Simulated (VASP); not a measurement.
# MgSi (P1) in VASP: a series of runs, part 2 of 2

VASP 6.6.1.

**4. Single point, PBEsol**

This run uses another cell than the first one, of 17.15 Å³/atom, 0.995 times its volume.

Input file INCAR:

```
SYSTEM = MgSi
ALGO = Normal ; EDIFF = 1E-7
ENCUT = 520 ; GGA = PS
ISIF = 2 ; ISMEAR = 1
LASPH = .True. ; LCHARG = .False.
LREAL = .False. ; LWAVE = .False.
NBANDS = 10 ; NELM = 80
PREC = Accurate ; SIGMA = 0.1
```

Input file KPOINTS:

```
k-points
0
Gamma
  7 7 5
  0 0 0
```

Input file POSCAR:

```
MgSi
1.0
    2.9072084384     -0.0222028714     -0.0115906177
   -0.0222028714      2.9067492063     -0.0009484140
   -0.0163426711     -0.0013377629      4.0600705717
Mg Si
1 1
Direct
    0.0639900000      0.9788700000      0.9916700000
    0.5234600000      0.4966400000      0.4804500000
```

Potentials or basis: VASP PAW PBE potentials, release 64 (Mg, Si).

Command:

```console
$ cat potpaw_PBE.64/Mg/POTCAR potpaw_PBE.64/Si/POTCAR > POTCAR
$ mpirun -np 1 vasp_std > vasp.out
```

OUTCAR:

```text
SYSTEM = MgSi
   EDIFF = 1E-7
   ENCUT = 520
   GGA = PS
   ISIF = 2
   ISMEAR = 1
   LASPH = .True.
   LREAL = .False.
   NELM = 80
   PREC = Accurate

 ion  position               nearest neighbor table
   1  0.064  0.979  0.992-   2 2.78   2 2.81   2 2.86   2 2.89   2 2.89   2 2.94   2 2.97   2 3.01

   2  0.523  0.497  0.480-   1 2.78   1 2.81   1 2.86   1 2.89   1 2.89   1 2.94   1 2.97   1 3.01

  LATTYP: Found a triclinic cell.
 ALAT       =     5.7853640811
 B/A-ratio  =     0.7017887943
 C/A-ratio  =     0.5024461929
 COS(alpha) =     0.0006250029
 COS(beta)  =     0.5105600725
 COS(gamma) =     0.6980779680

  Lattice vectors:

 A1 = (   2.9130686387,  -2.9302898406,   4.0494283680)
 A2 = (  -0.0163426711,  -0.0013377629,   4.0600705717)
 A3 = (   0.0222028714,  -2.9067492063,   0.0009484140)

Analysis of symmetry for initial positions (statically):
=====================================================================
 Subroutine PRICEL returns:
 Original cell was already a primitive cell.

 Routine SETGRP: Setting up the symmetry group for a
 triclinic supercell.

 Subroutine GETGRP returns: Found  1 space group operations
 (whereof  1 operations were pure point group operations)
 out of a pool of  2 trial point group operations.

The static configuration has the point symmetry C_1 .

Analysis of symmetry for dynamics (positions and initial velocities):
=====================================================================
 Subroutine PRICEL returns:
 Original cell was already a primitive cell.

 Routine SETGRP: Setting up the symmetry group for a
 triclinic supercell.

 Subroutine GETGRP returns: Found  1 space group operations
 (whereof  1 operations were pure point group operations)
 out of a pool of  2 trial point group operations.

The dynamic configuration has the point symmetry C_1 .

 Subroutine INISYM returns: Found  1 space group operations
 (whereof  1 operations are pure point group operations),
 and found     1 'primitive' translations

----------------------------------------------------------------------------------------

                                     Primitive cell

  volume of cell :      34.3072

  direct lattice vectors                    reciprocal lattice vectors
     2.907208438 -0.022202871 -0.011590618     0.343998179  0.002628043  0.001385534
    -0.022202871  2.906749206 -0.000948414     0.002628043  0.344047042  0.000123939
    -0.016342671 -0.001337763  4.060070572     0.000982654  0.000087870  0.246305122

  length of vectors
     2.907316325  2.906834157  4.060103683     0.344011008  0.344057102  0.246307098

  position of ions in fractional coordinates (direct lattice)
     0.063990000  0.978870000  0.991670000
     0.523460000  0.496640000  0.480450000

  ion indices of the primitive-cell ions
   primitive index   ion index
                 1           1
                 2           2

----------------------------------------------------------------------------------------

 KPOINTS: k-points

Automatic generation of k-mesh.
 Grid dimensions read from file:
 generate k-points for:    7    7    5

 Generating k-lattice:

  Cartesian coordinates                     Fractional coordinates (reciprocal lattice)
     0.049142597  0.000375435  0.000197933     0.142857143  0.000000000  0.000000000
     0.000375435  0.049149577  0.000017706     0.000000000  0.142857143  0.000000000
     0.000196531  0.000017574  0.049261024     0.000000000 -0.000000000  0.200000000

  Length of vectors
     0.049144430  0.049151015  0.049261420

  Shift w.r.t. Gamma in fractional coordinates (k-lattice)
     0.000000000  0.000000000  0.000000000

 Subroutine IBZKPT returns following result:
 ===========================================

 Found    123 irreducible k-points:

 Following reciprocal coordinates:
            Coordinates               Weight
  0.000000  0.000000  0.000000      1.000000
  0.142857  0.000000  0.000000      2.000000
  0.285714  0.000000  0.000000      2.000000
  0.428571  0.000000  0.000000      2.000000
 -0.000000  0.142857  0.000000      2.000000
  0.142857  0.142857  0.000000      2.000000
[... 16 lines left out ...]
 -0.428571  0.428571 -0.000000      2.000000
 -0.285714  0.428571 -0.000000      2.000000
 [... further k-points ...]
   k-points           NKPTS =    123   k-points in BZ     NKDIM =    123   number of bands    NBANDS=     10
   number of dos      NEDOS =    301   number of ions     NIONS =      2
   total plane-waves  NPLWV =  17280
   dimension x,y,z NGX =    24 NGY =   24 NGZ =   30
   dimension x,y,z NGXF=    48 NGYF=   48 NGZF=   60
   ions per type =               1   1
   NGX,Y,Z   is equivalent  to a cutoff of  13.72, 13.73, 12.28 a.u.
   NGXF,Y,Z  is equivalent  to a cutoff of  27.45, 27.45, 24.57 a.u.
 SYSTEM =  MgSi
   PREC   = accura    normal or accurate (medium, high low for compatibility)
   ISTART =      0    job   : 0-new  1-cont  2-samecut
   ICHARG =      2    charge: 1-file 2-atom 10-const
   ISPIN  =      1    spin polarized calculation?
   LNONCOLLINEAR =      F non collinear calculations
   LSORBIT =      F    spin-orbit coupling
   LASPH  =      T    aspherical Exc in radial PAW
   ENCUT  =  520.0 eV  38.22 Ry    6.18 a.u.   5.41  5.40  7.55*2*pi/ulx,y,z
   NELM   =     80;   NELMIN=  2; NELMDL= -5     # of ELM steps
   EDIFF  = 0.1E-06   stopping-criterion for ELM
   LREAL  =      F    real-space projection
   EDIFFG = 0.1E-05   stopping-criterion for IOM
   NSW    =      0    number of steps for IOM
   IBRION =     -1    ionic relax: 0-MD 1-quasi-New 2-CG
   NFREE  =      0    steps in history (QN), initial steepest desc. (CG)
   ISIF   =      2    stress and relaxation
   ISYM   =      2    0-nonsym 1-usesym 2-fastsym
   POTIM  = 0.5000    time-step for ionic-motion
   TEBEG  =    0.0;   TEEND  =   0.0 temperature during run
   PSTRESS=    0.0 pullay stress
   NELECT =       6.0000    total number of electrons
   NUPDOWN=      -1.0000    fix difference up-down
   EMIN   =  10.00;   EMAX   =-10.00  energy-range for DOS
   EFERMI =   0.00;   METHOD = LEGACY
   ISMEAR =     1;   SIGMA  =   0.10  broadening in eV -4-tet -1-fermi 0-gaus
   EFERMI_NEDOS =   21; number of points for ismear=-14 and -15
   IALGO  =     38    algorithm
   IMIX   =      4    mixing-type and parameters
     AMIX     =   0.40;   BMIX     =  1.00
     AMIX_MAG =   1.60;   BMIX_MAG =  1.00
  volume/ion in A,a.u.               =      17.15       115.76
  Fermi-wavevector in a.u.,A,eV,Ry     =   0.915511  1.730065 11.403866  0.838161
  Thomas-Fermi vector in A             =   2.040261
   LORBIT       =      0    0 simple, 1 ext, 2 COOP (PROOUT), +10 PAW based schemes
   GGA     = PS    functional components
   LHFCALC =     F    Hartree Fock is set to
   AEXX    =    0.0000 exact exchange contribution
   IVDW    =     0    specifies the selected vdW correction
   LEPSILON=     F    determine dielectric tensor
   LRPA    =     F    only Hartree local field effects (RPA)
 non-spin polarized calculation
 Methfessel and Paxton  Order N= 1 SIGMA  =   0.10
  energy-cutoff  :      520.00
  volume of cell :       34.31
 maximum number of plane-waves:       938
 NGX is ok and might be reduce to    24
   NGX = 11   NGY = 11   NGZ = 15

 number of electron       6.0000000 magnetization

 Free energy of the ion-electron system (eV)
  ---------------------------------------------------
  ext. energy  EPLUGINS =         0.00000000
  ---------------------------------------------------
  free energy    TOTEN  =        -7.38305334 eV

  energy without entropy =       -7.38199707  energy(sigma->0) =       -7.38270125

 E-fermi :   6.1081     XC(G=0): -10.0129

 val. band max:        6.1047184438   @ k =   0.4286   0.1429   0.0000
 cond. band min:       6.1100598366   @ k =   0.1429   0.4286   0.0000
 fundamental gap:      0.0053413928
 Fermi energy:         6.1080504468

 k-point     1 :       0.0000    0.0000    0.0000
  band No.  band energies     occupation
      1      -5.1692      2.00000
      2       3.4046      2.00000
      3       5.3402      2.00000
      4      10.3827      0.00000
      5      10.4903      0.00000
      6      11.5329      0.00000
      7      14.4336      0.00000
      8      18.6123      0.00000
      9      18.7291      0.00000
     10      19.2370      0.00000
[... 287 lines left out ...]
 k-point    24 :      -0.2857    0.4286   -0.0000
  band No.  band energies     occupation
      1      -1.0052      2.00000
      2       2.1571      2.00000
      3       6.3404     -0.00492
      4       6.9686     -0.00000
      5       9.4776      0.00000
      6       9.9642      0.00000
      7      10.8262      0.00000
      8      12.2704      0.00000
      9      14.6312      0.00000
     10      16.6296      0.00000

 [... further k-points ...]
[... 5 lines left out ...]
  --------------------------------------------------------------------------------------
  -------------------------------------------------------------------------------------
  Total       -0.5713562     -0.5562547      0.4806237      0.0192194     -0.0186967      0.1367583
  in kB      -26.6828735    -25.9776168     22.4455811      0.8975650     -0.8731534      6.3867411
  external PRESSURE =     -10.0716364 kB  Pullay stress =       0.0000000 kB

 VOLUME and BASIS-vectors are now :
 -----------------------------------------------------------------------------
  energy-cutoff  :      520.00
  volume of cell :       34.31
      direct lattice vectors                 reciprocal lattice vectors
     2.907208438 -0.022202871 -0.011590618     0.343998179  0.002628043  0.001385534
    -0.022202871  2.906749206 -0.000948414     0.002628043  0.344047042  0.000123939
    -0.016342671 -0.001337763  4.060070572     0.000982654  0.000087870  0.246305122

 POSITION                                       TOTAL-FORCE (eV/Angst)
 -----------------------------------------------------------------------------------
      0.14809      2.84258      4.02458        -0.214580      0.083722     -0.221890
      1.50293      1.43134      1.94412         0.214580     -0.083722      0.221890
 -----------------------------------------------------------------------------------
    total drift:                                0.000080     -0.000051     -0.000019

  FREE ENERGIE OF THE ION-ELECTRON SYSTEM (eV)
  ---------------------------------------------------
  free  energy   TOTEN  =        -7.3830533369 eV

  energy  without entropy=       -7.3819970747  energy(sigma->0) =       -7.38270125
```

OSZICAR:

```text
N       E                     dE             d eps       ncg     rms          rms(c)
DAV:   1     0.262909232753E+01    0.26291E+01   -0.24055E+03  2516   0.459E+02
DAV:   2    -0.721772822024E+01   -0.98468E+01   -0.94976E+01  3290   0.588E+01
DAV:   3    -0.747677023933E+01   -0.25904E+00   -0.25759E+00  3164   0.816E+00
DAV:   4    -0.747783059568E+01   -0.10604E-02   -0.10602E-02  3056   0.602E-01
DAV:   5    -0.747783657767E+01   -0.59820E-05   -0.59814E-05  2978   0.426E-02    0.246E+00
DAV:   6    -0.741021744583E+01    0.67619E-01   -0.59909E-02  2700   0.835E-01    0.143E+00
DAV:   7    -0.738484945242E+01    0.25368E-01   -0.33065E-02  2862   0.688E-01    0.266E-01
DAV:   8    -0.738314756676E+01    0.17019E-02   -0.15951E-03  2842   0.216E-01    0.112E-01
DAV:   9    -0.738307370325E+01    0.73864E-04   -0.46595E-04  2630   0.772E-02    0.248E-02
DAV:  10    -0.738305485192E+01    0.18851E-04   -0.54678E-05  2698   0.312E-02    0.976E-03
DAV:  11    -0.738305338766E+01    0.14643E-05   -0.73991E-06  2888   0.107E-02    0.240E-03
DAV:  12    -0.738305333690E+01    0.50762E-07   -0.39376E-07  2772   0.329E-03
   1 F= -.73830533E+01 E0= -.73827012E+01  d E =-.105626E-02
```

stdout:

```text
POSCAR found type information on POSCAR MgSi
 POSCAR found :  2 types and       2 ions
 scaLAPACK will be used
 -----------------------------------------------------------------------------
|                                                                             |
|                                                                             |
|     You enforced a specific xc type in the INCAR file but a different       |
|     I HOPE YOU KNOW WHAT YOU ARE DOING!                                     |
|                                                                             |
 -----------------------------------------------------------------------------

 LDA part: xc-table for (Slater+PW92), standard interpolation
 POSCAR, INCAR and KPOINTS ok, starting setup
 FFT: planning ... GRIDC
 FFT: planning ... GRID_SOFT
 FFT: planning ... GRID
 WAVECAR not read
 entering main loop
```

Wall time 19 s (1 thread of Intel Xeon 6975P-C, shared host); peak memory 0.18 GiB.

Results:

- Free energy: -7.3831 eV
- Pressure: -1.0 GPa
- Largest force: 0.320 eV/Å
- Band gap on the k mesh: zero (band 3 reaches 10.83 eV, above the bottom of band 4 at 4.85 eV)

Forces on the atoms (eV/Å):
```
Mg  -0.215  0.084 -0.222
Si   0.215 -0.084  0.222
```

Levels at points of the mesh, in eV from the Fermi level:
| k point | band 1 | band 2 | band 3 | band 4 | band 5 | band 6 |
| --- | --- | --- | --- | --- | --- | --- |
| (0.00, 0.00, 0.00) | -11.28 | -2.70 | -0.77 | 4.27 | 4.38 | 5.42 |

Caveat: the PAW data sets were made with another functional, which shifts forces and pressure a little.

**5. The runs side by side**

```csv
cell,gap on the mesh (eV),pressure (GPa),largest force (eV/Å)
"a = 2.912, b = 2.912, c = 4.067 Å, angles 90.0, 90.5, 90.9°, 2 atoms",none,-1.3,0.31
"a = 2.917, b = 2.917, c = 4.074 Å, angles 90.0, 90.5, 90.9°, 2 atoms",none,-1.6,0.31
"a = 2.907, b = 2.907, c = 4.060 Å, angles 90.0, 90.5, 90.9°, 2 atoms",none,-1.0,0.32
```

Alike in all rows: task single point; level PBEsol; potentials or basis VASP PAW PBE potentials, release 64 (Mg, Si); no spin polarisation; k mesh 7 × 7 × 5; cutoff (eV) 520; smearing methfessel-paxton 0.1 eV.

Caveats: the PAW data sets were made with another functional, which shifts forces and pressure a little.

Absolute energies hang on the potentials; compare differences alone.
